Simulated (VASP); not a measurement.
# GaAs (Fm-3m) in VASP: settings compared, part 2 of 2

VASP 6.6.1.

## Step 3: Single point, PBE

The input, INCAR:

```
ALGO     = Normal         # electronic algorithm
EDIFF    = 1E-6           # SCF threshold, eV
ENCUT    = 500            # plane-wave cutoff, eV
GGA      = PE             # functional
GGA_COMPAT= False        
ISIF     = 2              # what is computed and relaxed
ISMEAR   = -1             # smearing method
LASPH    = True           # aspherical terms in the spheres
LCHARG   = False          # write CHGCAR
LREAL    = False          # projectors in reciprocal space
LWAVE    = False          # write WAVECAR
NBANDS   = 16             # bands
NELM     = 120            # most SCF steps
PREC     = Accurate       # precision mode
SIGMA    = 0.03           # smearing width, eV
```

The input, KPOINTS:

```
k-points
0
Gamma
  5 5 5
```

The input, POSCAR:

```
GaAs
1.0
    0.0000000000      2.6958900000      2.6958900000
    2.6958900000      0.0000000000      2.6958900000
    2.6958900000      2.6958900000      0.0000000000
Ga As
1 1
Direct
    0.0000000000      0.0000000000      0.0000000000
    0.5000000000      0.5000000000      0.5000000000
```

Potentials or basis: VASP PAW PBE potentials, release 64 (Ga_d, As).

Started as:

```
cat potpaw_PBE.64/Ga_d/POTCAR potpaw_PBE.64/As/POTCAR > POTCAR
mpirun -np 1 vasp_std > vasp.out
```

OUTCAR:

```text
EDIFF = 1E-6
   ENCUT = 500
   GGA = PE
   ISIF = 2
   ISMEAR = -1
   LASPH = True
   LREAL = False
   NELM = 120
   PREC = Accurate

 ion  position               nearest neighbor table
   1  0.000  0.000  0.000-   2 2.70   2 2.70   2 2.70   2 2.70   2 2.70   2 2.70
   2  0.500  0.500  0.500-   1 2.70   1 2.70   1 2.70   1 2.70   1 2.70   1 2.70

  LATTYP: Found a face centered cubic cell.
 ALAT       =     5.3917800000

  Lattice vectors:

 A1 = (   0.0000000000,   2.6958900000,   2.6958900000)
 A2 = (   2.6958900000,   0.0000000000,   2.6958900000)
 A3 = (   2.6958900000,   2.6958900000,   0.0000000000)

Analysis of symmetry for initial positions (statically):
=====================================================================
 Subroutine PRICEL returns:
 Original cell was already a primitive cell.

 Routine SETGRP: Setting up the symmetry group for a
 face centered cubic supercell.

 Subroutine GETGRP returns: Found 48 space group operations
 (whereof 48 operations were pure point group operations)
 out of a pool of 48 trial point group operations.

The static configuration has the point symmetry O_h .

Analysis of symmetry for dynamics (positions and initial velocities):
=====================================================================
 Subroutine PRICEL returns:
 Original cell was already a primitive cell.

 Routine SETGRP: Setting up the symmetry group for a
 face centered cubic supercell.

 Subroutine GETGRP returns: Found 48 space group operations
 (whereof 48 operations were pure point group operations)
 out of a pool of 48 trial point group operations.

The dynamic configuration has the point symmetry O_h .

 Subroutine INISYM returns: Found 48 space group operations
 (whereof 48 operations are pure point group operations),
 and found     1 'primitive' translations

[... 93 lines left out ...]
   EFERMI =   0.00;   METHOD = LEGACY
   ISMEAR =    -1;   SIGMA  =   0.03  broadening in eV -4-tet -1-fermi 0-gaus
   EFERMI_NEDOS =   21; number of points for ismear=-14 and -15
   IALGO  =     38    algorithm
   IMIX   =      4    mixing-type and parameters
     AMIX     =   0.40;   BMIX     =  1.00
     AMIX_MAG =   1.60;   BMIX_MAG =  1.00
  volume/ion in A,a.u.               =      19.59       132.22
  Fermi-wavevector in a.u.,A,eV,Ry     =   1.263146  2.387000 21.708605  1.595537
  Thomas-Fermi vector in A             =   2.396518
   LORBIT       =      0    0 simple, 1 ext, 2 COOP (PROOUT), +10 PAW based schemes
   GGA     = PE    functional components
   LHFCALC =     F    Hartree Fock is set to
   AEXX    =    0.0000 exact exchange contribution
   IVDW    =     0    specifies the selected vdW correction
   LEPSILON=     F    determine dielectric tensor
   LRPA    =     F    only Hartree local field effects (RPA)
 non-spin polarized calculation
  energy-cutoff  :      500.00
  volume of cell :       39.19
 maximum number of plane-waves:      1006
   NGX = 13   NGY = 13   NGZ = 13

 number of electron      17.9999998 magnetization

 Free energy of the ion-electron system (eV)
  ---------------------------------------------------
  ext. energy  EPLUGINS =         0.00000000
  ---------------------------------------------------
  free energy    TOTEN  =        -7.53900227 eV

  energy without entropy =       -7.52857995  energy(sigma->0) =       -7.53379111

 E-fermi :   5.4174     XC(G=0): -10.5909

 val. band max:        5.2919848437   @ k =   0.0000   0.0000   0.0000
 cond. band min:       5.4357543372   @ k =   0.4000   0.0000   0.0000
 fundamental gap:      0.1437694935
 Fermi energy:         5.4174371875

 k-point     1 :       0.0000    0.0000    0.0000
  band No.  band energies     occupation
      1      -9.5941      2.00000
      2      -9.5941      2.00000
      3      -9.5756      2.00000
      4      -9.5756      2.00000
      5      -9.5756      2.00000
      6      -7.8340      2.00000
[... 167 lines left out ...]
      3      -9.5759      2.00000
      4      -9.5565      2.00000
      5      -9.5370      2.00000
      6      -4.9405      2.00000
[... 8 lines left out ...]
     15      16.1919      0.00000
     16      19.7174      0.00000

------------------------ aborting loop because EDIFF is reached ----------------------------------------

  FORCE on cell =-STRESS in cart. coord.  units (eV):
  Direction    XX          YY          ZZ          XY          YZ          ZX
  --------------------------------------------------------------------------------------
  -------------------------------------------------------------------------------------
  Total        0.1544439      0.1544439      0.1544439     -0.0000000      0.0000000      0.0000000
  in kB        6.3145861      6.3145861      6.3145861     -0.0000000      0.0000000      0.0000000
  external PRESSURE =       6.3145861 kB  Pullay stress =       0.0000000 kB

 VOLUME and BASIS-vectors are now :
 -----------------------------------------------------------------------------
  energy-cutoff  :      500.00
  volume of cell :       39.19
      direct lattice vectors                 reciprocal lattice vectors
     0.000000000  2.695890000  2.695890000    -0.185467508  0.185467508  0.185467508
     2.695890000  0.000000000  2.695890000     0.185467508 -0.185467508  0.185467508
     2.695890000  2.695890000  0.000000000     0.185467508  0.185467508 -0.185467508

 POSITION                                       TOTAL-FORCE (eV/Angst)
 -----------------------------------------------------------------------------------
      0.00000      0.00000      0.00000        -0.000000     -0.000000      0.000000
      2.69589      2.69589      2.69589         0.000000      0.000000     -0.000000
 -----------------------------------------------------------------------------------
    total drift:                               -0.000000      0.000000      0.000000

  FREE ENERGIE OF THE ION-ELECTRON SYSTEM (eV)
  ---------------------------------------------------
  free  energy   TOTEN  =        -7.5390022720 eV

  energy  without entropy=       -7.5285799543  energy(sigma->0) =       -7.53379111
```

OSZICAR:

```text
N       E                     dE             d eps       ncg     rms          rms(c)
DAV:   1     0.713656585826E+02    0.71366E+02   -0.86682E+03   352   0.157E+03
DAV:   2    -0.290224598581E+01   -0.74268E+02   -0.71282E+02   352   0.295E+02
DAV:   3    -0.759833173079E+01   -0.46961E+01   -0.46574E+01   416   0.575E+01
DAV:   4    -0.764581713590E+01   -0.47485E-01   -0.47481E-01   352   0.622E+00
DAV:   5    -0.764650463862E+01   -0.68750E-03   -0.68750E-03   400   0.702E-01    0.231E+00
DAV:   6    -0.754097578295E+01    0.10553E+00   -0.18554E-01   416   0.747E+00    0.134E+00
DAV:   7    -0.753876775993E+01    0.22080E-02   -0.36317E-02   480   0.132E+00    0.526E-01
DAV:   8    -0.753999313401E+01   -0.12254E-02   -0.11088E-02   472   0.149E+00    0.221E-01
DAV:   9    -0.753906791043E+01    0.92522E-03   -0.42566E-03   464   0.949E-01    0.760E-02
DAV:  10    -0.753900574957E+01    0.62161E-04   -0.38125E-04   432   0.192E-01    0.208E-02
DAV:  11    -0.753901778960E+01   -0.12040E-04   -0.36207E-05   384   0.473E-02    0.200E-02
DAV:  12    -0.753900194148E+01    0.15848E-04   -0.30072E-05   424   0.457E-02    0.286E-03
DAV:  13    -0.753900227196E+01   -0.33049E-06   -0.19859E-06   368   0.848E-03
   1 F= -.75390023E+01 E0= -.75337911E+01  d E =-.104223E-01
```

Run time: 6.7 s. Hardware: 1 thread of AMD EPYC 7R13 (Zen 3), shared host; peak memory 0.12 GiB.

Results:

```
Free energy            : -7.5390 eV
Pressure               : 0.6 GPa
Band gap on the k mesh : zero (bands 9 and 10 overlap by 2.85 eV)
```

Levels at points of the mesh, in eV from the Fermi level:
```
           k point  band 7  band 8  band 9  band 10  band 11  band 12
(0.00, 0.00, 0.00)   -0.31   -0.13   -0.13    -0.13     7.13     7.13
```

Caveat: the k points lie up to 0.40 Å⁻¹ apart, too coarse for converged energies and pressures of a metal.

## Step 4: Single point, PBE

This run uses another cell than the first one, of 18.42 Å³/atom.

The input, INCAR:

```
  PREC = Accurate
  ENCUT = 500
  EDIFF = 1E-6
  ISMEAR = -1
  SIGMA = 0.05
  LREAL = F
  LASPH = T
  NELM = 120
  ALGO = Normal
  ISIF = 2
  LWAVE = F
  LCHARG = F
  GGA = PE
  NBANDS = 16
  GGA_COMPAT = F
```

The input, KPOINTS:

```
Automatic mesh
0
Gamma
  9 9 9
```

The input, POSCAR:

```
GaAs
1.0
    0.0000000000      2.6408563946      2.6408563946
    2.6408563946      0.0000000000      2.6408563946
    2.6408563946      2.6408563946      0.0000000000
Ga As
1 1
Direct
    0.0000000000      0.0000000000      0.0000000000
    0.5000000000      0.5000000000      0.5000000000
```

Started as:

```
cat potpaw_PBE.64/Ga_d/POTCAR potpaw_PBE.64/As/POTCAR > POTCAR
mpirun -np 1 vasp_std > vasp.out
```

Run time: 15 s. Hardware: 1 thread of AMD EPYC 7R13 (Zen 3), shared host; peak memory 0.14 GiB.

Results (log left out):

```
Free energy            : -7.5983 eV
Pressure               : 5.2 GPa
Band gap on the k mesh : zero (bands 9 and 10 overlap by 3.27 eV)
```

Levels at points of the mesh, in eV from the Fermi level:
| k point | band 6 | band 7 | band 8 | band 9 | band 10 | band 11 | band 12 | band 13 |
| --- | --- | --- | --- | --- | --- | --- | --- | --- |
| (0.00, 0.00, 0.00) | -13.58 | 0.03 | 0.03 | 0.03 | 0.42 | 7.33 | 7.33 | 7.33 |

Caveat: the cell stands under pressure.

## Step 5: Single point, PBE

This run uses another cell than the first one, of 19.20 Å³/atom.

The input, INCAR:

```
PREC = Accurate
ENCUT = 500
EDIFF = 1E-6
ISMEAR = -1
SIGMA = 0.05
LREAL = False
LASPH = True
NELM = 120
ALGO = Normal
ISIF = 2
LWAVE = False
LCHARG = False
GGA = PE
NBANDS = 16
GGA_COMPAT = False
```

KPOINTS is that of step 4.

The input, POSCAR:

```
GaAs
1.0
    0.0000000000      2.6777962333      2.6777962333
    2.6777962333      0.0000000000      2.6777962333
    2.6777962333      2.6777962333      0.0000000000
Ga As
1 1
Direct
    0.0000000000      0.0000000000      0.0000000000
    0.5000000000      0.5000000000      0.5000000000
```

Potentials or basis: VASP PAW PBE potentials, release 64 (Ga_d, As).

Started as:

```
cat potpaw_PBE.64/Ga_d/POTCAR potpaw_PBE.64/As/POTCAR > POTCAR
mpirun -np 1 vasp_std > vasp.out
```

OUTCAR:

```text
PREC = Accurate
   ENCUT = 500
   EDIFF = 1E-6
   ISMEAR = -1
   LREAL = False
   LASPH = True
   NELM = 120
   ISIF = 2
   GGA = PE

 ion  position               nearest neighbor table
   1  0.000  0.000  0.000-   2 2.68   2 2.68   2 2.68   2 2.68   2 2.68   2 2.68
   2  0.500  0.500  0.500-   1 2.68   1 2.68   1 2.68   1 2.68   1 2.68   1 2.68

  LATTYP: Found a face centered cubic cell.
 ALAT       =     5.3555924666

  Lattice vectors:

 A1 = (   0.0000000000,   2.6777962333,   2.6777962333)
 A2 = (   2.6777962333,   0.0000000000,   2.6777962333)
 A3 = (   2.6777962333,   2.6777962333,   0.0000000000)

Analysis of symmetry for initial positions (statically):
=====================================================================
 Subroutine PRICEL returns:
 Original cell was already a primitive cell.

 Routine SETGRP: Setting up the symmetry group for a
 face centered cubic supercell.

 Subroutine GETGRP returns: Found 48 space group operations
 (whereof 48 operations were pure point group operations)
 out of a pool of 48 trial point group operations.

The static configuration has the point symmetry O_h .

Analysis of symmetry for dynamics (positions and initial velocities):
=====================================================================
 Subroutine PRICEL returns:
 Original cell was already a primitive cell.

 Routine SETGRP: Setting up the symmetry group for a
 face centered cubic supercell.

 Subroutine GETGRP returns: Found 48 space group operations
 (whereof 48 operations were pure point group operations)
 out of a pool of 48 trial point group operations.

The dynamic configuration has the point symmetry O_h .

 Subroutine INISYM returns: Found 48 space group operations
 (whereof 48 operations are pure point group operations),
 and found     1 'primitive' translations

[... 110 lines left out ...]
   EFERMI_NEDOS =   21; number of points for ismear=-14 and -15
   IALGO  =     38    algorithm
   IMIX   =      4    mixing-type and parameters
     AMIX     =   0.40;   BMIX     =  1.00
     AMIX_MAG =   1.60;   BMIX_MAG =  1.00
  volume/ion in A,a.u.               =      19.20       129.58
  Fermi-wavevector in a.u.,A,eV,Ry     =   1.271681  2.403128 22.002964  1.617172
  Thomas-Fermi vector in A             =   2.404601
   LORBIT       =      0    0 simple, 1 ext, 2 COOP (PROOUT), +10 PAW based schemes
   GGA     = PE    functional components
   LHFCALC =     F    Hartree Fock is set to
   AEXX    =    0.0000 exact exchange contribution
   IVDW    =     0    specifies the selected vdW correction
   LEPSILON=     F    determine dielectric tensor
   LRPA    =     F    only Hartree local field effects (RPA)
 non-spin polarized calculation
  energy-cutoff  :      500.00
  volume of cell :       38.40
 maximum number of plane-waves:       984
   NGX = 13   NGY = 13   NGZ = 13

 number of electron      17.9999985 magnetization

 Free energy of the ion-electron system (eV)
  ---------------------------------------------------
  ext. energy  EPLUGINS =         0.00000000
  ---------------------------------------------------
  free energy    TOTEN  =        -7.63139523 eV

  energy without entropy =       -7.62019664  energy(sigma->0) =       -7.62579593

 E-fermi :   5.4268     XC(G=0): -10.6954

 val. band max:        5.4191906685   @ k =   0.3333   0.2222   0.0000
 cond. band min:       5.4442133519   @ k =   0.4444   0.3333   0.1111
 fundamental gap:      0.0250226834
 Fermi energy:         5.4267887576

 k-point     1 :       0.0000    0.0000    0.0000
  band No.  band energies     occupation
      1      -9.3652      2.00000
      2      -9.3652      2.00000
      3      -9.3449      2.00000
      4      -9.3449      2.00000
      5      -9.3449      2.00000
      6      -7.8109      2.00000
[... 433 lines left out ...]
      3      -9.3463      2.00000
      4      -9.2998      2.00000
      5      -9.2998      2.00000
      6      -4.7842      2.00000
[... 8 lines left out ...]
     15      18.8445      0.00000
     16      21.6823      0.00000

 [... further k-points ...]

------------------------ aborting loop because EDIFF is reached ----------------------------------------

  FORCE on cell =-STRESS in cart. coord.  units (eV):
  Direction    XX          YY          ZZ          XY          YZ          ZX
  --------------------------------------------------------------------------------------
  -------------------------------------------------------------------------------------
  Total        0.3954005      0.3954005      0.3954005      0.0000000     -0.0000000      0.0000000
  in kB       16.4962485     16.4962485     16.4962485      0.0000000     -0.0000000      0.0000000
  external PRESSURE =      16.4962485 kB  Pullay stress =       0.0000000 kB

 VOLUME and BASIS-vectors are now :
 -----------------------------------------------------------------------------
  energy-cutoff  :      500.00
  volume of cell :       38.40
      direct lattice vectors                 reciprocal lattice vectors
     0.000000000  2.677796233  2.677796233    -0.186720705  0.186720705  0.186720705
     2.677796233  0.000000000  2.677796233     0.186720705 -0.186720705  0.186720705
     2.677796233  2.677796233  0.000000000     0.186720705  0.186720705 -0.186720705

 POSITION                                       TOTAL-FORCE (eV/Angst)
 -----------------------------------------------------------------------------------
      0.00000      0.00000      0.00000         0.000000      0.000000     -0.000000
      2.67780      2.67780      2.67780         0.000000      0.000000      0.000000
 -----------------------------------------------------------------------------------
    total drift:                               -0.000000      0.000000      0.000000

  FREE ENERGIE OF THE ION-ELECTRON SYSTEM (eV)
  ---------------------------------------------------
  free  energy   TOTEN  =        -7.6313952317 eV

  energy  without entropy=       -7.6201966352  energy(sigma->0) =       -7.62579593
```

It took 15 s on 1 thread of AMD EPYC 7R13 (Zen 3), shared host; peak memory 0.14 GiB.

What came out:

| Quantity | Value |
| --- | --- |
| Free energy | -7.6314 eV |
| Pressure | 1.6 GPa |
| Band gap on the k mesh | zero (bands 9 and 10 overlap by 3.10 eV) |

## Step 6: Overview

```csv
task,level,cell,k mesh,cutoff (eV),smearing,grid for exact exchange (PRECFOCK),share of exact exchange,gap on the mesh (eV),pressure (GPa)
relaxation of cell and atoms,B3LYP,"relaxed from a = 3.813 Å, angles 60.0°, 2 atoms",5 × 5 × 5,600,fermi-dirac 0.05 eV,Normal,0.2,none,0.0
single point,PBE,"a = 3.813 Å, angles 60.0°, 2 atoms",5 × 5 × 5,500,fermi-dirac 0.03 eV,-,-,none,0.6
single point,PBE,"a = 3.735 Å, angles 60.0°, 2 atoms",9 × 9 × 9,500,fermi-dirac 0.05 eV,-,-,none,5.2
single point,PBE,"a = 3.787 Å, angles 60.0°, 2 atoms",9 × 9 × 9,500,fermi-dirac 0.05 eV,-,-,none,1.6
```

Alike in all rows: potentials or basis VASP PAW PBE potentials, release 64 (Ga_d, As); no spin polarisation.

Caveats: some runs use coarse meshes; the PAW data sets were made with another functional, which shifts forces and pressure a little (at least some runs); the cell stands under pressure (at least some runs).

Total energies depend on the potentials used, so only differences within one code and one set of settings carry meaning.

The gap in the log of VASP goes by the Fermi energy; the results here count the filled bands.